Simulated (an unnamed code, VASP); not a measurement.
# One calculation of WSO, two programs

```
W O S
1.0
     3.02199    0.00000    0.00000
    -1.51099    2.61712    0.00000
     0.00000    0.00000   30.21242
W O S
1 1 1
Direct
  0.33333 0.66667 0.30307
  0.66667 0.33333 0.34096
  0.66667 0.33333 0.24965
```

Change from the starting cell: hydrostatic strain +1.0%.

Alike in both runs: task single point; functional PBE; k mesh 12 × 12 × 1; occupations fermi-dirac, width 0.02 eV; no spin polarisation.

|  | VASP | unnamed code |
| --- | --- | --- |
| version | VASP 6.6.1 | unnamed code |
| potentials or method | VASP PAW PBE potentials, release 64 (W_sv, O_h, S) | plane waves, PAW |
| plane-wave cutoff (eV) | 1000 | 420 |
| valence electrons in the cell | 26 | 26 |

```csv
,VASP,unnamed code,unnamed code less VASP
gap on the k mesh at the Fermi level (eV),1.33,1.33,-0.001
rms of the force components (eV/Å),0.209,0.168,-0.0403
```

Atom by atom the forces differ by 0.065 eV/Å (rms over components).

Spin-orbit coupling is off throughout.

Time and hardware:

|  | VASP | unnamed code |
| --- | --- | --- |
| wall time | not given | 3.6 s |
| run on | 1 core | 4 threads |
| processor | Intel Xeon Platinum 8375C (Ice Lake) | Arm Neoverse V1 |
| launch command | `mpirun -np 1 vasp_std > vasp.out` | `dft run input.yaml --threads 4 --pin off --max-ram 5529MiB --backend cpu --events-out ev --progress --plain --runs-dir out` |

Each run was timed once on a host shared with other jobs, which can slow it. A run may also have computed things that aren't shown. The unnamed code was a development build. These times show the scale of the cost.
